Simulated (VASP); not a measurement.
# ZnH2 in VASP: a series of runs

The runs below take ZnH2 through single point, with PBE.

All numbers are computed with VASP 6.6.1; they aren't measurements. Logs are shortened: lines on timing, memory, paths and dates and some standing lists are left out, and cuts for length are marked.

### 1 The cell of the first run

The cell holds a sheet with vacuum, 3 atoms: a = 3.289 Å, b = 3.289 Å, c = 23.800 Å, α = 90.00°, β = 90.00°, γ = 120.00°.

The cell was generated, and may not be a known phase.

### 2 Single point, PBE

Contents of INCAR:

```
SYSTEM = ZnH2
  PREC = Accurate
  ENCUT = 400
  EDIFF = 1E-6
  ISMEAR = 0
  SIGMA = 0.1
  LREAL = .False.
  LASPH = .True.
  NELM = 120
  ALGO = Normal
  ISIF = 2
  LWAVE = .False.
  LCHARG = .False.
  LDIPOL = .True.
  IDIPOL = 3
  DIPOL = 0.5 0.5 0.294
  GGA = PE
  NBANDS = 14
  GGA_COMPAT = .False.
  NELMDL = -8
```

Contents of KPOINTS:

```
regular mesh
0
Gamma
  6 6 1
  0 0 0
```

Contents of POSCAR:

```
ZnH2
1.0
    3.2894755967      0.0000000000      0.0000000000
   -1.6447377983      2.8487694319      0.0000000000
    0.0000000000      0.0000000000     23.8000000000
Zn H
1 2
Direct
    0.0000000000      0.0000000000      0.2941176471
    0.3333333333      0.6666666667      0.2941176471
    0.6666666667      0.3333333333      0.2941176471
```

Potentials or basis: VASP PAW PBE potentials, release 64 (Zn, H).

On the command line:

```bash
$ cat potpaw_PBE.64/Zn/POTCAR potpaw_PBE.64/H/POTCAR > POTCAR
$ mpirun -np 1 vasp_std > vasp.out
```

OUTCAR:

```text
SYSTEM = ZnH2
   PREC = Accurate
   ENCUT = 400
   EDIFF = 1E-6
   ISMEAR = 0
   LREAL = .False.
   LASPH = .True.
   NELM = 120
   ISIF = 2
   GGA = PE
   NELMDL = -8

 ion  position               nearest neighbor table
   1  0.000  0.000  0.294-   2 1.90   3 1.90   2 1.90   3 1.90   3 1.90   2 1.90
   2  0.333  0.667  0.294-   1 1.90   1 1.90   1 1.90
   3  0.667  0.333  0.294-   1 1.90   1 1.90   1 1.90

  LATTYP: Found a hexagonal cell.
 ALAT       =     3.2894755967
 C/A-ratio  =     7.2351957935

  Lattice vectors:

 A1 = (   3.2894755967,   0.0000000000,   0.0000000000)
 A2 = (  -1.6447377983,   2.8487694319,   0.0000000000)
 A3 = (   0.0000000000,   0.0000000000,  23.8000000000)

Analysis of symmetry for initial positions (statically):
=====================================================================
 Subroutine PRICEL returns:
 Original cell was already a primitive cell.

 Routine SETGRP: Setting up the symmetry group for a
 hexagonal supercell.

 Subroutine GETGRP returns: Found 24 space group operations
 (whereof 12 operations were pure point group operations)
 out of a pool of 24 trial point group operations.

The static configuration has the point symmetry C_6v.
 The point group associated with its full space group is D_6h.

Analysis of symmetry for dynamics (positions and initial velocities):
=====================================================================
 Subroutine PRICEL returns:
 Original cell was already a primitive cell.

 Routine SETGRP: Setting up the symmetry group for a
 hexagonal supercell.

 Subroutine GETGRP returns: Found 24 space group operations
 (whereof 12 operations were pure point group operations)
 out of a pool of 24 trial point group operations.

The dynamic configuration has the point symmetry C_6v.
 The point group associated with its full space group is D_6h.

 Subroutine INISYM returns: Found 24 space group operations
 (whereof 12 operations are pure point group operations),
 and found     1 'primitive' translations

----------------------------------------------------------------------------------------

                                     Primitive cell

  volume of cell :     223.0288

  direct lattice vectors                    reciprocal lattice vectors
     3.289475597  0.000000000  0.000000000     0.303999823  0.175514380  0.000000000
    -1.644737798  2.848769432  0.000000000     0.000000000  0.351028760  0.000000000
     0.000000000  0.000000000 23.800000000     0.000000000  0.000000000  0.042016807

  length of vectors
     3.289475597  3.289475597 23.800000000     0.351028760  0.351028760  0.042016807

  position of ions in fractional coordinates (direct lattice)
     0.000000000  0.000000000  0.294117647
     0.333333333  0.666666667  0.294117647
     0.666666667  0.333333333  0.294117647

  ion indices of the primitive-cell ions
   primitive index   ion index
                 1           1
                 2           2
                 3           3

----------------------------------------------------------------------------------------

 KPOINTS: regular mesh

Automatic generation of k-mesh.
 Grid dimensions read from file:
 generate k-points for:    6    6    1

 Generating k-lattice:

  Cartesian coordinates                     Fractional coordinates (reciprocal lattice)
     0.050666637  0.029252397  0.000000000     0.166666667 -0.000000000  0.000000000
     0.000000000  0.058504793  0.000000000     0.000000000  0.166666667  0.000000000
     0.000000000  0.000000000  0.042016807     0.000000000  0.000000000  1.000000000

  Length of vectors
     0.058504793  0.058504793  0.042016807

  Shift w.r.t. Gamma in fractional coordinates (k-lattice)
     0.000000000  0.000000000  0.000000000

 Subroutine IBZKPT returns following result:
 ===========================================

 Found      7 irreducible k-points:

 Following reciprocal coordinates:
            Coordinates               Weight
  0.000000  0.000000  0.000000      1.000000
  0.166667  0.000000  0.000000      6.000000
  0.333333  0.000000  0.000000      6.000000
  0.500000  0.000000  0.000000      3.000000
  0.166667  0.166667  0.000000      6.000000
  0.333333  0.166667  0.000000     12.000000
  0.333333  0.333333  0.000000      2.000000
   k-points           NKPTS =      7   k-points in BZ     NKDIM =      7   number of bands    NBANDS=     14
   number of dos      NEDOS =    301   number of ions     NIONS =      3
   total plane-waves  NPLWV =  92160
   dimension x,y,z NGX =    24 NGY =   24 NGZ =  160
   dimension x,y,z NGXF=    48 NGYF=   48 NGZF=  320
   ions per type =               1   2
   NGX,Y,Z   is equivalent  to a cutoff of  12.13, 12.13, 11.18 a.u.
   NGXF,Y,Z  is equivalent  to a cutoff of  24.26, 24.26, 22.35 a.u.
 SYSTEM =  ZnH2
   PREC   = accura    normal or accurate (medium, high low for compatibility)
   ISTART =      0    job   : 0-new  1-cont  2-samecut
   ICHARG =      2    charge: 1-file 2-atom 10-const
   ISPIN  =      1    spin polarized calculation?
   LNONCOLLINEAR =      F non collinear calculations
   LSORBIT =      F    spin-orbit coupling
   LASPH  =      T    aspherical Exc in radial PAW
   ENCUT  =  400.0 eV  29.40 Ry    5.42 a.u.   5.36  5.36 38.81*2*pi/ulx,y,z
   NELM   =    120;   NELMIN=  2; NELMDL= -8     # of ELM steps
   EDIFF  = 0.1E-05   stopping-criterion for ELM
   LREAL  =      F    real-space projection
   EDIFFG = 0.1E-04   stopping-criterion for IOM
   NSW    =      0    number of steps for IOM
   IBRION =     -1    ionic relax: 0-MD 1-quasi-New 2-CG
   NFREE  =      0    steps in history (QN), initial steepest desc. (CG)
   ISIF   =      2    stress and relaxation
   ISYM   =      2    0-nonsym 1-usesym 2-fastsym
   POTIM  = 0.5000    time-step for ionic-motion
   TEBEG  =    0.0;   TEEND  =   0.0 temperature during run
   PSTRESS=    0.0 pullay stress
   NELECT =      14.0000    total number of electrons
   NUPDOWN=      -1.0000    fix difference up-down
   EMIN   =  10.00;   EMAX   =-10.00  energy-range for DOS
   EFERMI =   0.00;   METHOD = LEGACY
   ISMEAR =     0;   SIGMA  =   0.10  broadening in eV -4-tet -1-fermi 0-gaus
   EFERMI_NEDOS =   21; number of points for ismear=-14 and -15
   IALGO  =     38    algorithm
   IMIX   =      4    mixing-type and parameters
     AMIX     =   0.40;   BMIX     =  1.00
     AMIX_MAG =   1.60;   BMIX_MAG =  1.00
  volume/ion in A,a.u.               =      74.34       501.69
  Fermi-wavevector in a.u.,A,eV,Ry     =   0.650625  1.229502  5.759516  0.423312
  Thomas-Fermi vector in A             =   1.719963
   LORBIT       =      0    0 simple, 1 ext, 2 COOP (PROOUT), +10 PAW based schemes
   GGA     = PE    functional components
   LHFCALC =     F    Hartree Fock is set to
   AEXX    =    0.0000 exact exchange contribution
   IVDW    =     0    specifies the selected vdW correction
   LEPSILON=     F    determine dielectric tensor
   LRPA    =     F    only Hartree local field effects (RPA)
 non-spin polarized calculation
 Gauss-broadening in eV      SIGMA  =   0.10
  energy-cutoff  :      400.00
  volume of cell :      223.03
 maximum number of plane-waves:      4109
 NGX is ok and might be reduce to    24
   NGX = 11   NGY = 11   NGZ = 77

 dipolmoment           0.000000      0.000000     -0.000001 electrons x Angstroem

 number of electron      13.9999989 magnetization

 dipolmoment           0.000000      0.000000      0.000000 electrons x Angstroem

 Free energy of the ion-electron system (eV)
  ---------------------------------------------------
  ext. energy  EPLUGINS =         0.00000000
  ---------------------------------------------------
  free energy    TOTEN  =        -5.32879497 eV

  energy without entropy =       -5.32018872  energy(sigma->0) =       -5.32449184

 E-fermi :  -2.8960     XC(G=0):  -1.8585

 val. band max:       -2.9265067761   @ k =   0.1667   0.0000   0.0000
 cond. band min:      -2.4616088686   @ k =   0.3333   0.1667   0.0000
 fundamental gap:      0.4648979075
 Fermi energy:        -2.8959544621

 k-point     1 :       0.0000    0.0000    0.0000
  band No.  band energies     occupation
      1     -13.5525      2.00000
      2     -10.7109      2.00000
      3     -10.7109      2.00000
      4     -10.5466      2.00000
      5     -10.5466      2.00000
      6     -10.3276      2.00000
      7      -3.4828      2.00000
      8      -0.6562      0.00000
      9      -0.3388      0.00000
     10       0.5327      0.00000
     11       0.7331      0.00000
     12       1.5633      0.00000
     13       1.5856      0.00000
     14       3.1255      0.00000

 k-point     2 :       0.1667    0.0000    0.0000
  band No.  band energies     occupation
      1     -13.0663      2.00000
      2     -10.8319      2.00000
      3     -10.6405      2.00000
      4     -10.5968      2.00000
      5     -10.5553      2.00000
      6     -10.3009      2.00000
      7      -2.9265      1.33431
      8      -1.5846      0.00000
      9       0.0778      0.00000
     10       1.0493      0.00000
     11       1.2199      0.00000
     12       1.9074      0.00000
     13       2.0794      0.00000
     14       2.8016      0.00000
[... 54 lines left out ...]
      1     -11.3966      2.00000
      2     -10.9402      2.00000
      3     -10.7069      2.00000
      4     -10.6064      2.00000
      5     -10.5647      2.00000
      6      -9.2314      2.00000
      7      -5.8500      2.00000
      8      -2.4616      0.00000
      9       0.1178      0.00000
     10       3.3224      0.00000
     11       3.6319      0.00000
     12       4.2528      0.00000
     13       4.3440      0.00000
     14       5.2095      0.00000

 k-point     7 :       0.3333    0.3333    0.0000
  band No.  band energies     occupation
      1     -11.1179      2.00000
      2     -11.1178      2.00000
      3     -10.6694      2.00000
      4     -10.6693      2.00000
      5     -10.6379      2.00000
      6      -7.2152      2.00000
      7      -7.2152      2.00000
      8      -4.5266      2.00000
      9       1.5413      0.00000
     10       3.8483      0.00000
     11       3.8483      0.00000
     12       5.7209      0.00000
     13       5.7209      0.00000
     14       6.0234      0.00000

------------------------ aborting loop because EDIFF is reached ----------------------------------------

 vacuum level on the upper side and lower side of the slab       (xc-potential included)        -0.012        -0.012

  FORCE on cell =-STRESS in cart. coord.  units (eV):
  Direction    XX          YY          ZZ          XY          YZ          ZX
  --------------------------------------------------------------------------------------
  -------------------------------------------------------------------------------------
  Total       -0.1272033     -0.1272033     -0.1581383     -0.0000000      0.0000000     -0.0000000
  in kB       -0.9137936     -0.9137936     -1.1360217     -0.0000000      0.0000000     -0.0000000
  external PRESSURE =      -0.9878696 kB  Pullay stress =       0.0000000 kB

 VOLUME and BASIS-vectors are now :
 -----------------------------------------------------------------------------
  energy-cutoff  :      400.00
  volume of cell :      223.03
      direct lattice vectors                 reciprocal lattice vectors
     3.289475597  0.000000000  0.000000000     0.303999823  0.175514380  0.000000000
    -1.644737798  2.848769432  0.000000000     0.000000000  0.351028760  0.000000000
     0.000000000  0.000000000 23.800000000     0.000000000  0.000000000  0.042016807

 POSITION                                       TOTAL-FORCE (eV/Angst)
 -----------------------------------------------------------------------------------
      0.00000      0.00000      7.00000        -0.000000      0.000000     -0.000000
     -0.00000      1.89918      7.00000         0.000000     -0.000000      0.000000
      1.64474      0.94959      7.00000         0.000000      0.000000      0.000000
 -----------------------------------------------------------------------------------
    total drift:                                0.000000      0.000000     -0.000050

  FREE ENERGIE OF THE ION-ELECTRON SYSTEM (eV)
  ---------------------------------------------------
  free  energy   TOTEN  =        -5.3287949664 eV

  energy  without entropy=       -5.3201887161  energy(sigma->0) =       -5.32449184

 vacuum level on the upper side and lower side of the slab         0.680         0.680
```

Run time: 35 s. Hardware: 1 thread of Intel Xeon (Emerald Rapids), shared host; peak memory 0.27 GiB.

Results:

```
Free energy            : -5.3288 eV
Band gap on the k mesh : zero (bands 7 and 8 overlap by 1.60 eV)
```

Caveat: the k points lie up to 0.37 Å⁻¹ apart, too coarse for converged energies and pressures of a metal.

### 3 Single point, PBE

Contents of INCAR:

```
SYSTEM = ZnH2
PREC = Accurate
ENCUT = 400
EDIFF = 1E-6
ISMEAR = 0
SIGMA = 0.1
LREAL = .False.
LASPH = .True.
NELM = 120
ALGO = Normal
ISIF = 2
LWAVE = .False.
LCHARG = .False.
LDIPOL = .True.
IDIPOL = 3
DIPOL = 0.5 0.5 0.294
GGA = PE
NBANDS = 14
GGA_COMPAT = .False.
NELMDL = -8
```

Contents of KPOINTS:

```
regular mesh
0
Gamma
  18 18 1
  0 0 0
```

POSCAR is that of step 2.

Potentials or basis: VASP PAW PBE potentials, release 64 (Zn, H).

On the command line:

```bash
$ cat potpaw_PBE.64/Zn/POTCAR potpaw_PBE.64/H/POTCAR > POTCAR
$ mpirun -np 1 vasp_std > vasp.out
```

It took 82 s on 1 thread of Intel Xeon 8481C, shared host; peak memory 0.32 GiB.

The run converged. Its results:

| Item | Value |
| --- | --- |
| Free energy | -5.4023 eV |
| Band gap on the k mesh | zero (bands 7 and 8 overlap by 1.96 eV) |

Levels at points of the mesh, in eV from the Fermi level:
| k point | band 4 | band 5 | band 6 | band 7 | band 8 | band 9 | band 10 | band 11 |
| --- | --- | --- | --- | --- | --- | --- | --- | --- |
| (0.00, 0.00, 0.00) | -7.45 | -7.45 | -7.25 | -0.54 | 2.27 | 2.50 | 3.30 | 3.47 |
| (0.50, 0.00, 0.00) | -7.49 | -7.33 | -6.54 | -3.76 | 3.30 | 3.45 | 5.33 | 5.49 |

The gap in the log of VASP goes by the Fermi energy; the results here count the filled bands.